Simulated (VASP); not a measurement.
Si, 8 atoms in the cell. The structure is orthorhombic, space group Ibca (No. 73). Conventional cell: a = 6.088 Å, b = 6.705 Å, c = 6.705 Å, α = 90.00°, β = 90.00°, γ = 90.00°. Si (site symmetry 1) has 4 Si at 2.26 to 2.41 Å within 3.0 Å. 

| Quantity | Value |
| --- | --- |
| Program | VASP 6.6.1 |
| Task | single point |
| Functional | PBEsol |
| Potentials or basis | VASP PAW PBE potentials, release 64 (Si) |
| Cutoff | 520 eV |
| k mesh | 10 × 10 × 10 |
| Occupations | gaussian, width 0.15 eV |
| Spin | no spin polarisation |
| Dipole correction | no |
| Further INCAR settings | ALGO = Normal; EDIFF = 1e-06; NBANDS = 26 |

Potentials or basis: VASP PAW PBE potentials, release 64 (Si).

The run is started by

```sh
$ cat potpaw_PBE.64/Si/POTCAR > POTCAR
$ mpirun -np 1 vasp_std > vasp.out
```

Hardware: 1 thread of AMD EPYC 7R13, on a shared host.

**Question.** Estimate the wall time of this run.

**Answer.** Wall time 14 min on 1 thread of AMD EPYC 7R13 (shared host), peak memory 0.54 GiB. Counts: scf iterations 13, k points 171.
